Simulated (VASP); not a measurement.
# AlN (P6_3/mmc) in VASP: notebook

Runs on AlN. Level: PBEsol. Tasks: single point.

Program: VASP 6.6.1. These are calculated values, not measurements. Logs are shortened: lines on timing, memory, paths and dates and some standing lists are left out, and cuts for length are marked.

### Step 1. The cell of the first run

It takes space group P6_3/mmc (No. 194, hexagonal). Conventional cell: a = 3.213 Å, b = 3.213 Å, c = 4.188 Å, α = 90.00°, β = 90.00°, γ = 120.00°. Within 2.5 Å of Al (site symmetry -6m2) lie 5 N at 1.85 to 2.09 Å. Within 2.5 Å of N (site symmetry -6m2) lie 5 Al at 1.85 to 2.09 Å.

### Step 2. Single point, PBEsol

INCAR

```
SYSTEM = AlN
  PREC = Accurate
  ENCUT = 600
  EDIFF = 1E-6
  ISMEAR = -1
  SIGMA = 0.05
  LREAL = .FALSE.
  LASPH = .TRUE.
  NELM = 120
  ALGO = Normal
  ISIF = 2
  LWAVE = .FALSE.
  LCHARG = .FALSE.
  GGA = PS
  NBANDS = 16
  GGA_COMPAT = .FALSE.
```

KPOINTS

```
Automatic mesh
0
G
  12 12 6
  0 0 0
```

POSCAR

```
AlN
1.0
    3.2127525200      0.0000000000      0.0000000000
   -1.6063762600      2.7823247200      0.0000000000
    0.0000000000      0.0000000000      4.1875630000
Al N
2 2
Direct
    0.3333333333      0.6666666667      0.7500000000
    0.6666666667      0.3333333333      0.2500000000
    0.3333333333      0.6666666667      0.2500000000
    0.6666666667      0.3333333333      0.7500000000
```

Potentials or basis: VASP PAW PBE potentials, release 64 (Al, N).

Launch:

```
$ cat potpaw_PBE.64/Al/POTCAR potpaw_PBE.64/N/POTCAR > POTCAR
$ mpirun -np 1 vasp_std > vasp.out
```

OUTCAR:

```text
SYSTEM = AlN
   PREC = Accurate
   ENCUT = 600
   EDIFF = 1E-6
   ISMEAR = -1
   LREAL = .FALSE.
   LASPH = .TRUE.
   NELM = 120
   ISIF = 2
   GGA = PS

 ion  position               nearest neighbor table
   1  0.333  0.667  0.750-   4 1.85   4 1.85   4 1.85   3 2.09   3 2.09   2 2.80   2 2.80   2 2.80
                             2 2.80   2 2.80   2 2.80
   2  0.667  0.333  0.250-   3 1.85   3 1.85   3 1.85   4 2.09   4 2.09   1 2.80   1 2.80   1 2.80
                             1 2.80   1 2.80   1 2.80
   3  0.333  0.667  0.250-   2 1.85   2 1.85   2 1.85   1 2.09   1 2.09
   4  0.667  0.333  0.750-   1 1.85   1 1.85   1 1.85   2 2.09   2 2.09

  LATTYP: Found a hexagonal cell.
 ALAT       =     3.2127525200
 C/A-ratio  =     1.3034191006

  Lattice vectors:

 A1 = (   3.2127525200,   0.0000000000,   0.0000000000)
 A2 = (  -1.6063762600,   2.7823247200,   0.0000000000)
 A3 = (   0.0000000000,   0.0000000000,   4.1875630000)

Analysis of symmetry for initial positions (statically):
=====================================================================
 Subroutine PRICEL returns:
 Original cell was already a primitive cell.

 Routine SETGRP: Setting up the symmetry group for a
 hexagonal supercell.

 Subroutine GETGRP returns: Found 24 space group operations
 (whereof 12 operations were pure point group operations)
 out of a pool of 24 trial point group operations.

The static configuration has the point symmetry D_3d.
 The point group associated with its full space group is D_6h.

Analysis of symmetry for dynamics (positions and initial velocities):
=====================================================================
 Subroutine PRICEL returns:
 Original cell was already a primitive cell.

 Routine SETGRP: Setting up the symmetry group for a
 hexagonal supercell.

 Subroutine GETGRP returns: Found 24 space group operations
 (whereof 12 operations were pure point group operations)
 out of a pool of 24 trial point group operations.

The dynamic configuration has the point symmetry D_3d.
 The point group associated with its full space group is D_6h.

 Subroutine INISYM returns: Found 24 space group operations
 (whereof 12 operations are pure point group operations),
 and found     1 'primitive' translations

----------------------------------------------------------------------------------------

                                     Primitive cell

  volume of cell :      37.4323

  direct lattice vectors                    reciprocal lattice vectors
     3.212752520  0.000000000  0.000000000     0.311259580  0.179705840  0.000000000
    -1.606376260  2.782324720  0.000000000     0.000000000  0.359411679  0.000000000
     0.000000000  0.000000000  4.187563000     0.000000000  0.000000000  0.238802377

  length of vectors
     3.212752520  3.212752019  4.187563000     0.359411623  0.359411679  0.238802377

  position of ions in fractional coordinates (direct lattice)
     0.333333333  0.666666667  0.750000000
     0.666666667  0.333333333  0.250000000
     0.333333333  0.666666667  0.250000000
     0.666666667  0.333333333  0.750000000

  ion indices of the primitive-cell ions
   primitive index   ion index
                 1           1
                 2           2
                 3           3
                 4           4

----------------------------------------------------------------------------------------

 KPOINTS: Automatic mesh

Automatic generation of k-mesh.
 Grid dimensions read from file:
 generate k-points for:   12   12    6

 Generating k-lattice:

  Cartesian coordinates                     Fractional coordinates (reciprocal lattice)
     0.025938298  0.014975487  0.000000000     0.083333333  0.000000000  0.000000000
     0.000000000  0.029950973  0.000000000     0.000000000  0.083333333  0.000000000
     0.000000000  0.000000000  0.039800396     0.000000000  0.000000000  0.166666667

  Length of vectors
     0.029950969  0.029950973  0.039800396

  Shift w.r.t. Gamma in fractional coordinates (k-lattice)
     0.000000000  0.000000000  0.000000000

 Subroutine IBZKPT returns following result:
 ===========================================

 Found     76 irreducible k-points:

 Following reciprocal coordinates:
            Coordinates               Weight
  0.000000  0.000000  0.000000      1.000000
  0.083333 -0.000000  0.000000      6.000000
  0.166667 -0.000000  0.000000      6.000000
  0.250000 -0.000000  0.000000      6.000000
  0.333333 -0.000000  0.000000      6.000000
  0.416667 -0.000000  0.000000      6.000000
[... 16 lines left out ...]
  0.250000 -0.000000  0.166667     12.000000
  0.333333 -0.000000  0.166667     12.000000
 [... further k-points ...]
   k-points           NKPTS =     76   k-points in BZ     NKDIM =     76   number of bands    NBANDS=     16
   number of dos      NEDOS =    301   number of ions     NIONS =      4
   total plane-waves  NPLWV =  28224
   dimension x,y,z NGX =    28 NGY =   28 NGZ =   36
   dimension x,y,z NGXF=    56 NGYF=   56 NGZF=   72
   ions per type =               2   2
   NGX,Y,Z   is equivalent  to a cutoff of  14.49, 14.49, 14.29 a.u.
   NGXF,Y,Z  is equivalent  to a cutoff of  28.98, 28.98, 28.58 a.u.
 SYSTEM =  AlN
   PREC   = accura    normal or accurate (medium, high low for compatibility)
   ISTART =      0    job   : 0-new  1-cont  2-samecut
   ICHARG =      2    charge: 1-file 2-atom 10-const
   ISPIN  =      1    spin polarized calculation?
   LNONCOLLINEAR =      F non collinear calculations
   LSORBIT =      F    spin-orbit coupling
   LASPH  =      T    aspherical Exc in radial PAW
   ENCUT  =  600.0 eV  44.10 Ry    6.64 a.u.   6.42  6.42  8.36*2*pi/ulx,y,z
   NELM   =    120;   NELMIN=  2; NELMDL= -5     # of ELM steps
   EDIFF  = 0.1E-05   stopping-criterion for ELM
   LREAL  =      F    real-space projection
   EDIFFG = 0.1E-04   stopping-criterion for IOM
   NSW    =      0    number of steps for IOM
   IBRION =     -1    ionic relax: 0-MD 1-quasi-New 2-CG
   NFREE  =      0    steps in history (QN), initial steepest desc. (CG)
   ISIF   =      2    stress and relaxation
   ISYM   =      2    0-nonsym 1-usesym 2-fastsym
   POTIM  = 0.5000    time-step for ionic-motion
   TEBEG  =    0.0;   TEEND  =   0.0 temperature during run
   PSTRESS=    0.0 pullay stress
   NELECT =      16.0000    total number of electrons
   NUPDOWN=      -1.0000    fix difference up-down
   EMIN   =  10.00;   EMAX   =-10.00  energy-range for DOS
   EFERMI =   0.00;   METHOD = LEGACY
   ISMEAR =    -1;   SIGMA  =   0.05  broadening in eV -4-tet -1-fermi 0-gaus
   EFERMI_NEDOS =   21; number of points for ismear=-14 and -15
   IALGO  =     38    algorithm
   IMIX   =      4    mixing-type and parameters
     AMIX     =   0.40;   BMIX     =  1.00
     AMIX_MAG =   1.60;   BMIX_MAG =  1.00
  volume/ion in A,a.u.               =       9.36        63.15
  Fermi-wavevector in a.u.,A,eV,Ry     =   1.233198  2.330406 20.691419  1.520776
  Thomas-Fermi vector in A             =   2.367937
   LORBIT       =      0    0 simple, 1 ext, 2 COOP (PROOUT), +10 PAW based schemes
   GGA     = PS    functional components
   LHFCALC =     F    Hartree Fock is set to
   AEXX    =    0.0000 exact exchange contribution
   IVDW    =     0    specifies the selected vdW correction
   LEPSILON=     F    determine dielectric tensor
   LRPA    =     F    only Hartree local field effects (RPA)
 non-spin polarized calculation
  energy-cutoff  :      600.00
  volume of cell :       37.43
 maximum number of plane-waves:      1272
 NGX is ok and might be reduce to    28

 number of electron      16.0000001 magnetization

 Free energy of the ion-electron system (eV)
  ---------------------------------------------------
  ext. energy  EPLUGINS =         0.00000000
  ---------------------------------------------------
  free energy    TOTEN  =       -30.85701616 eV

  energy without entropy =      -30.85701616  energy(sigma->0) =      -30.85701616

 E-fermi :   9.6288     XC(G=0): -11.6291

 val. band max:        8.6760985216   @ k =   0.0000   0.0000   0.0000
 cond. band min:      12.2563122253   @ k =   0.0000   0.0000   0.0000
 fundamental gap:      3.5802137037
 Fermi energy:         9.6287504862

 k-point     1 :       0.0000    0.0000    0.0000
  band No.  band energies     occupation
      1      -8.6740      2.00000
      2      -4.8691      2.00000
      3       1.1994      2.00000
      4       5.2073      2.00000
      5       5.2073      2.00000
      6       6.7769      2.00000
[... 8 lines left out ...]
     15      20.5378      0.00000
     16      20.7706      0.00000

 k-point     2 :       0.0833   -0.0000    0.0000
  band No.  band energies     occupation
      1      -8.5866      2.00000
      2      -4.8565      2.00000
      3       1.2927      2.00000
      4       4.8864      2.00000
      5       5.0823      2.00000
      6       6.4757      2.00000
[... 8 lines left out ...]
     15      20.3710      0.00000
     16      20.4464      0.00000

 k-point     3 :       0.1667   -0.0000    0.0000
  band No.  band energies     occupation
      1      -8.3303      2.00000
      2      -4.8353      2.00000
      3       1.5680      2.00000
      4       4.0924      2.00000
      5       4.7906      2.00000
      6       5.8135      2.00000
[... 8 lines left out ...]
     15      19.5884      0.00000
     16      20.9510      0.00000

 k-point     4 :       0.2500   -0.0000    0.0000
  band No.  band energies     occupation
      1      -7.9250      2.00000
      2      -4.8545      2.00000
      3       2.0118      2.00000
      4       3.1606      2.00000
      5       4.4632      2.00000
      6       5.0954      2.00000
[... 8 lines left out ...]
     15      19.1956      0.00000
     16      21.2571      0.00000

 k-point     5 :       0.3333   -0.0000    0.0000
  band No.  band energies     occupation
      1      -7.4130      2.00000
      2      -4.9791      2.00000
      3       2.3662      2.00000
      4       2.5916      2.00000
      5       4.1850      2.00000
      6       4.4745      2.00000
[... 8 lines left out ...]
     15      20.5324      0.00000
     16      21.5886      0.00000

 k-point     6 :       0.4167   -0.0000    0.0000
  band No.  band energies     occupation
      1      -6.8872      2.00000
      2      -5.2277      2.00000
      3       1.8630      2.00000
      4       3.2165      2.00000
      5       4.0030      2.00000
      6       4.0486      2.00000
[... 8 lines left out ...]
     15      21.8309      0.00000
     16      21.8586      0.00000
[... 267 lines left out ...]
 k-point    21 :       0.0833   -0.0000    0.1667
  band No.  band energies     occupation
      1      -8.4157      2.00000
      2      -5.2706      2.00000
      3       1.8035      2.00000
      4       5.0268      2.00000
      5       5.1844      2.00000
      6       6.2542      2.00000
[... 8 lines left out ...]
     15      20.5318      0.00000
     16      20.6429      0.00000

 k-point    22 :       0.1667   -0.0000    0.1667
  band No.  band energies     occupation
      1      -8.1639      2.00000
      2      -5.1983      2.00000
      3       1.8964      2.00000
      4       4.3649      2.00000
      5       4.9066      2.00000
      6       5.4797      2.00000
[... 8 lines left out ...]
     15      19.9894      0.00000
     16      20.8811      0.00000

 k-point    23 :       0.2500   -0.0000    0.1667
  band No.  band energies     occupation
      1      -7.7673      2.00000
      2      -5.1338      2.00000
      3       1.9000      2.00000
      4       3.7213      2.00000
      5       4.5919      2.00000
      6       4.7182      2.00000
[... 8 lines left out ...]
     15      19.9760      0.00000
     16      21.1665      0.00000

 k-point    24 :       0.3333   -0.0000    0.1667
  band No.  band energies     occupation
      1      -7.2698      2.00000
      2      -5.1531      2.00000
      3       1.6517      2.00000
      4       3.3797      2.00000
      5       4.2107      2.00000
      6       4.3227      2.00000
[... 8 lines left out ...]
     15      20.7525      0.00000
     16      21.4636      0.00000

 [... further k-points ...]
[... 5 lines left out ...]
  --------------------------------------------------------------------------------------
  -------------------------------------------------------------------------------------
  Total        3.6406492      3.6406477      0.9010339      0.0000000      0.0000000      0.0000000
  in kB      155.8270958    155.8270310     38.5660620      0.0000000      0.0000000      0.0000000
  external PRESSURE =     116.7400629 kB  Pullay stress =       0.0000000 kB

 VOLUME and BASIS-vectors are now :
 -----------------------------------------------------------------------------
  energy-cutoff  :      600.00
  volume of cell :       37.43
      direct lattice vectors                 reciprocal lattice vectors
     3.212752520  0.000000000  0.000000000     0.311259580  0.179705840  0.000000000
    -1.606376260  2.782324720  0.000000000     0.000000000  0.359411679  0.000000000
     0.000000000  0.000000000  4.187563000     0.000000000  0.000000000  0.238802377

 POSITION                                       TOTAL-FORCE (eV/Angst)
 -----------------------------------------------------------------------------------
     -0.00000      1.85488      3.14067        -0.000000      0.000000      0.000000
      1.60638      0.92744      1.04689         0.000000     -0.000000      0.000000
     -0.00000      1.85488      1.04689         0.000000      0.000000      0.000000
      1.60638      0.92744      3.14067         0.000000      0.000000      0.000000
 -----------------------------------------------------------------------------------
    total drift:                               -0.000000      0.000000      0.000000

  FREE ENERGIE OF THE ION-ELECTRON SYSTEM (eV)
  ---------------------------------------------------
  free  energy   TOTEN  =       -30.8570161615 eV

  energy  without entropy=      -30.8570161615  energy(sigma->0) =      -30.85701616
```

It took 36 s on 1 thread of Intel Xeon Platinum 8375C at 2.90GHz (Ice Lake), shared host; peak memory 0.19 GiB.

What came out:

| Property | Result |
| --- | --- |
| Free energy | -30.8570 eV |
| Pressure | 11.7 GPa |
| Band gap on the k mesh | 3.58 eV |

Stress tensor (GPa, compression positive):
```
15.58  0.00  0.00
 0.00 15.58  0.00
 0.00  0.00  3.86
```

Levels at points of the mesh, in eV from the valence-band top:
| k point | band 5 | band 6 | band 7 | band 8 | band 9 | band 10 | band 11 | band 12 |
| --- | --- | --- | --- | --- | --- | --- | --- | --- |
| (0.00, 0.00, 0.00) | -3.47 | -1.90 | -1.90 | 0.00 | 3.58 | 4.89 | 8.55 | 8.55 |
| (0.50, 0.00, 0.00) | -4.78 | -4.74 | -3.17 | -1.77 | 3.92 | 6.88 | 7.30 | 9.11 |
| (0.00, 0.00, 0.50) | -2.72 | -2.72 | -2.72 | -2.72 | 5.90 | 5.90 | 8.74 | 8.74 |
| (0.50, 0.00, 0.50) | -3.52 | -3.52 | -2.04 | -2.04 | 5.00 | 5.00 | 9.09 | 9.09 |

Caveat: the stress differs along the axes, from 4 to 16 GPa; the PAW data sets were made with another functional, which shifts forces and pressure a little. A k mesh can miss the band edges.

### Step 3. Single point, PBEsol

This run uses another cell than the first one, of 9.65 Å³/atom.

INCAR

```
SYSTEM = AlN
PREC     = Accurate       ! precision mode
ENCUT    = 600            ! plane-wave cutoff, eV
EDIFF    = 1E-6           ! SCF threshold, eV
ISMEAR   = -1             ! smearing method
SIGMA    = 0.05           ! smearing width, eV
LREAL    = .FALSE.        ! projectors in reciprocal space
LASPH    = .TRUE.         ! aspherical terms in the spheres
NELM     = 120            ! most SCF steps
ALGO     = Normal         ! electronic algorithm
ISIF     = 2              ! what is computed and relaxed
LWAVE    = .FALSE.        ! write WAVECAR
LCHARG   = .TRUE.         ! write CHGCAR
GGA      = PS             ! functional
LELF     = .TRUE.         ! ELF
LVHAR    = .TRUE.       
NBANDS   = 16             ! bands
GGA_COMPAT= .FALSE.
```

KPOINTS

```
regular mesh
0
G
  12 12 6
  0 0 0
```

POSCAR: that of step 2 with these lines changed.

```diff
@@ -2,4 +2,4 @@
 1.0
-    3.2127525200      0.0000000000      0.0000000000
-   -1.6063762600      2.7823247200      0.0000000000
+    3.2624342600      0.0000000000      0.0000000000
+   -1.6312171300      2.8253503600      0.0000000000
     0.0000000000      0.0000000000      4.1875630000
```

Potentials or basis: VASP PAW PBE potentials, release 64 (Al, N).

Launch:

```
$ cat potpaw_PBE.64/Al/POTCAR potpaw_PBE.64/N/POTCAR > POTCAR
$ mpirun -np 1 vasp_std > vasp.out
```

Wall time 37 s (1 thread of Intel Xeon Platinum 8375C at 2.90GHz (Ice Lake), shared host); peak memory 0.19 GiB.

Results (log left out):

```
Free energy            : -30.9334 eV
Pressure               : 3.4 GPa
Band gap on the k mesh : 3.38 eV
```

Stress tensor (GPa, compression positive):
```
 5.26  0.00  0.00
 0.00  5.26  0.00
 0.00  0.00 -0.31
```

Levels at points of the mesh, in eV from the valence-band top:
| k point | band 4 | band 5 | band 6 | band 7 | band 8 | band 9 | band 10 | band 11 | band 12 | band 13 |
| --- | --- | --- | --- | --- | --- | --- | --- | --- | --- | --- |
| (0.00, 0.00, 0.00) | -3.38 | -3.38 | -1.76 | -1.76 | 0.00 | 3.38 | 4.60 | 8.33 | 8.33 | 11.34 |
| (0.50, 0.00, 0.00) | -4.94 | -4.62 | -4.56 | -3.04 | -1.62 | 3.83 | 6.96 | 7.16 | 9.08 | 9.53 |
| (0.00, 0.00, 0.50) | -3.84 | -2.61 | -2.61 | -2.61 | -2.61 | 5.72 | 5.72 | 8.52 | 8.52 | 8.52 |
| (0.50, 0.00, 0.50) | -7.50 | -3.40 | -3.40 | -1.90 | -1.90 | 4.97 | 4.97 | 9.13 | 9.13 | 11.65 |

Caveat: the stress differs along the axes, from -0 to 5 GPa; the PAW data sets were made with another functional, which shifts forces and pressure a little. A k mesh can miss the band edges.

### Step 4. Single point, PBEsol

This run uses another cell than the first one, of 9.95 Å³/atom.

INCAR

```
ALGO = Normal
EDIFF = 1E-6
ENCUT = 600
GGA = PS
GGA_COMPAT = F
ISIF = 2
ISMEAR = -1
LASPH = T
LCHARG = F
LREAL = F
LWAVE = F
NBANDS = 16
NELM = 120
PREC = Accurate
SIGMA = 0.05
```

KPOINTS

```
k-points
0
Gamma
  12 12 6
```

POSCAR: that of step 3 with these lines changed.

```diff
@@ -2,4 +2,4 @@
 1.0
-    3.2624342600      0.0000000000      0.0000000000
-   -1.6312171300      2.8253503600      0.0000000000
+    3.3121160000      0.0000000000      0.0000000000
+   -1.6560580000      2.8683760000      0.0000000000
     0.0000000000      0.0000000000      4.1875630000
```

Launch:

```
$ cat potpaw_PBE.64/Al/POTCAR potpaw_PBE.64/N/POTCAR > POTCAR
$ mpirun -np 1 vasp_std > vasp.out
```

Wall time 36 s (1 thread of Intel Xeon Platinum 8375C at 2.90GHz (Ice Lake), shared host); peak memory 0.19 GiB.

Results (log left out):

```
Free energy            : -30.9411 eV
Pressure               : -3.6 GPa
Band gap on the k mesh : 3.19 eV
```

Stress tensor (GPa, compression positive):
```
-3.35  0.00  0.00
 0.00 -3.35  0.00
 0.00  0.00 -4.23
```

Levels at points of the mesh, in eV from the valence-band top:
| k point | band 5 | band 6 | band 7 | band 8 | band 9 | band 10 | band 11 | band 12 |
| --- | --- | --- | --- | --- | --- | --- | --- | --- |
| (0.00, 0.00, 0.00) | -3.28 | -1.62 | -1.62 | 0.00 | 3.19 | 4.34 | 8.13 | 8.13 |
| (0.50, 0.00, 0.00) | -4.50 | -4.33 | -2.92 | -1.46 | 3.76 | 7.02 | 7.05 | 9.07 |
| (0.00, 0.00, 0.50) | -2.49 | -2.49 | -2.49 | -2.49 | 5.57 | 5.57 | 8.32 | 8.32 |
| (0.50, 0.00, 0.50) | -3.26 | -3.26 | -1.76 | -1.76 | 4.95 | 4.95 | 9.17 | 9.17 |

Caveat: the cell stands under tension; the PAW data sets were made with another functional, which shifts forces and pressure a little. A k mesh can miss the band edges.

### Step 5. Overview

| cell | gap on the mesh (eV) | pressure (GPa) |
| --- | --- | --- |
| a = 3.213, b = 3.213, c = 4.188 Å, angles 90.0, 90.0, 120.0°, 4 atoms | 3.58 | 11.7 |
| a = 3.262, b = 3.262, c = 4.188 Å, angles 90.0, 90.0, 120.0°, 4 atoms | 3.38 | 3.4 |
| a = 3.312, b = 3.312, c = 4.188 Å, angles 90.0, 90.0, 120.0°, 4 atoms | 3.19 | -3.6 |

Alike in all rows: task single point; level PBEsol; potentials or basis VASP PAW PBE potentials, release 64 (Al, N); no spin polarisation; k mesh 12 × 12 × 6; cutoff (eV) 600; smearing fermi-dirac 0.05 eV.

Caveats: the PAW data sets were made with another functional, which shifts forces and pressure a little; the stress differs along the axes, from 4 to 16 GPa (at least some runs); the stress differs along the axes, from -0 to 5 GPa (at least some runs); the cell stands under tension (at least some runs).

Absolute energies hang on the potentials; compare differences alone.
